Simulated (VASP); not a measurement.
A run of VASP 6.6.1:

File POSCAR:

```
TiO2
1.0
    4.3717921531      0.0000000000      0.0000000000
    0.0000000000      4.3717921531      0.0000000000
    0.0000000000      0.0000000000      2.8728472947
Ti O
2 4
Direct
    0.5000000000      0.5000000000      0.0000000000
    0.0000000000      0.0000000000      0.5000000000
    0.6981547602      0.6981547602      0.5000000000
    0.8018452398      0.1981547602      0.0000000000
    0.1981547602      0.8018452398      0.0000000000
    0.3018452398      0.3018452398      0.5000000000
```

The input INCAR.step1:

```
SYSTEM = TiO2
ALGO = Normal ; EDIFF = 1E-4
ENCUT = 520 ; GGA = PE
ISMEAR = 0 ; LASPH = .TRUE.
LCHARG = .FALSE. ; LREAL = .FALSE.
LWAVE = .TRUE. ; NBANDS = 33
NELM = 100 ; PREC = Accurate
SIGMA = 0.02
```

Contents of INCAR.step2:

```
SYSTEM = TiO2
ALGO = Normal ; EDIFF = 1E-6
ENCUT = 520 ; ISIF = 2
ISMEAR = 0 ; ISTART = 1
LASPH = .TRUE. ; LCHARG = .FALSE.
LMIXTAU = .TRUE. ; LREAL = .FALSE.
LWAVE = .FALSE. ; METAGGA = R2SCAN
NBANDS = 33 ; NELM = 100
PREC = Accurate ; SIGMA = 0.02
```

File KPOINTS:

```
k-points
0
G
  6 6 10
  0 0 0
```

Potentials or basis: VASP PAW PBE potentials, release 64 (Ti_sv, O).

The run is started by

```console
$ cat potpaw_PBE.64/Ti_sv/POTCAR potpaw_PBE.64/O/POTCAR > POTCAR
$ cp INCAR.step1 INCAR
$ mpirun -np 1 vasp_std > vasp.out
$ cp INCAR.step2 INCAR
$ mpirun -np 1 vasp_std > vasp.out
```

Hardware: 1 thread of AMD EPYC 7571 (shared host).

**Question.** How long does it take, and how much memory?

**Answer.** Wall time 21 min on 1 thread of AMD EPYC 7571 (shared host), peak memory 0.2 GiB. Counts: k points 60.
